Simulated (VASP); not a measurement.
## CdO: single point with BLYP

Crystal: CdO.

```
CELL_PARAMETERS angstrom
0.00000 2.30154 2.30154
2.30154 0.00000 2.30154
2.30154 2.30154 0.00000
ATOMIC_POSITIONS crystal
Cd 0.00000 0.00000 0.00000
O 0.50000 0.50000 0.50000
```

```
Program                : VASP 6.6.1
Task                   : single point
Functional             : BLYP
Potentials or basis    : VASP PAW PBE potentials, release 64 (Cd_sv_GW, O)
Cutoff                 : 700 eV
k mesh                 : 10 × 10 × 10
Occupations            : fermi-dirac, width 0.05 eV
Spin                   : no spin polarisation
Dipole correction      : no
Further INCAR settings : ALGO = Normal; EDIFF = 1e-06; NBANDS = 20
```

| Item | Value |
| --- | --- |
| Pressure | 23.6 GPa |
| Band gap on the k mesh | zero (bands 13 and 14 overlap by 0.12 eV) |

Levels at points of the mesh, in eV from the Fermi level:
```tsv
k point	band 11	band 12	band 13	band 14	band 15	band 16
(0.00, 0.00, 0.00)	-1.76	-1.76	-1.76	-0.27	14.92	17.58
(0.50, 0.00, 0.00)	-4.11	-0.16	-0.16	4.59	7.61	12.10
(0.50, 0.50, 0.00)	-4.82	-2.76	-2.76	3.98	8.81	11.75
```

Wall time 80 s on 1 thread of Intel(R) Xeon(R) Platinum 8259CL CPU @ 2.50GHz (Skylake/Cascade Lake), with other jobs on the host, peak memory 0.19 GiB.

Caveat: the cell stands under pressure; semilocal functionals underestimate gaps, and a narrow one can read as zero; the PAW data sets were made with another functional, which shifts forces and pressure a little.
